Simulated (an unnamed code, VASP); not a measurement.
**One calculation of Co, two programs**

Contents of INCAR:

```
PREC = Accurate
ENCUT = 600
EDIFF = 1E-7
ISMEAR = -1
SIGMA = 0.1
LREAL = F
LASPH = T
NELM = 60
ALGO = Normal
ISIF = 3
LWAVE = F
LCHARG = F
GGA = RE
IBRION = 2
NSW = 80
EDIFFG = -0.01
```

Contents of KPOINTS:

```
Automatic mesh
0
Gamma
  6 6 6
```

The input POSCAR:

```
Co
1.0
    4.4578576470      0.0000000000      0.0000000000
    0.0000000000      4.4578576470      0.0000000000
    0.0000000000      0.0000000000      4.4578576470
Co
8
Direct
    0.0000000000      0.0000000000      0.0000000000
    0.5000000000      0.5000000000      0.5000000000
    0.2500000000      0.0000000000      0.5000000000
    0.7500000000      0.0000000000      0.5000000000
    0.5000000000      0.2500000000      0.0000000000
    0.5000000000      0.7500000000      0.0000000000
    0.0000000000      0.5000000000      0.2500000000
    0.0000000000      0.5000000000      0.7500000000
```

Input for the unnamed code:

```yaml
crystal:
  lattice:
    - [4.457857647, 0.0, 0.0]
    - [0.0, 4.457857647, 0.0]
    - [0.0, 0.0, 4.457857647]
  atoms:
    - { symbol: Co, position: [0.0, 0.0, 0.0] }
    - { symbol: Co, position: [0.5, 0.5, 0.5] }
    - { symbol: Co, position: [0.25, 0.0, 0.5] }
    - { symbol: Co, position: [0.75, 0.0, 0.5] }
    - { symbol: Co, position: [0.5, 0.25, 0.0] }
    - { symbol: Co, position: [0.5, 0.75, 0.0] }
    - { symbol: Co, position: [0.0, 0.5, 0.25] }
    - { symbol: Co, position: [0.0, 0.5, 0.75] }
hamiltonian:
  xc: revpbe
  pseudopotentials:
    kind: paw
    paw:
      Co: "pseudopotentials/Co.paw"
basis:
  ecutwfc: 420
  fft_grid_basis: typed
kpoints:
  mp_grid: { grid: [6, 6, 6], shift: [0, 0, 0] }
magnetization:
  spin_polarized: false
scf:
  occupations: { method: fermi_dirac, width: 0.1 }
relax:
  max_steps: 60
  f_tol: 0.01
  cell: {}
```

Alike in both runs: task relaxation of cell and atoms; functional revPBE; k mesh 6 × 6 × 6; occupations fermi-dirac, width 0.1 eV; no spin polarisation.

```csv
,VASP,unnamed code
version,VASP 6.6.1,unnamed code
potentials or method,"VASP PAW PBE potentials, release 64 (Co)","plane waves (420 eV) with PAW, scalar-relativistic"
plane-wave cutoff (eV),600,420
valence electrons in the cell,72,136
```

```csv
,VASP,unnamed code,unnamed code less VASP
relaxed volume (Å³/atom),10.78,10.82,+0.036
relaxed length of the cell vector where the two differ most in proportion (Å),4.418,4.423,+0.0049
```

VASP's potentials were made for PBE, not for revPBE. VASP's potentials hold 72 valence electrons a cell and the unnamed code's 136, so a difference there can come from the potentials and not from the codes.

Time and hardware:

- unnamed code: 8.5 s of wall time on 4 threads of an Arm Neoverse V2, started by `dft run input.yaml --threads 4 --pin off --max-ram 8192MiB --backend cpu --events-out ev --progress --plain --runs-dir out`.

Each run was timed once on a host shared with other jobs, which can slow it. The unnamed code's time covers its whole relaxation, of 5 steps. The unnamed code was a development build.
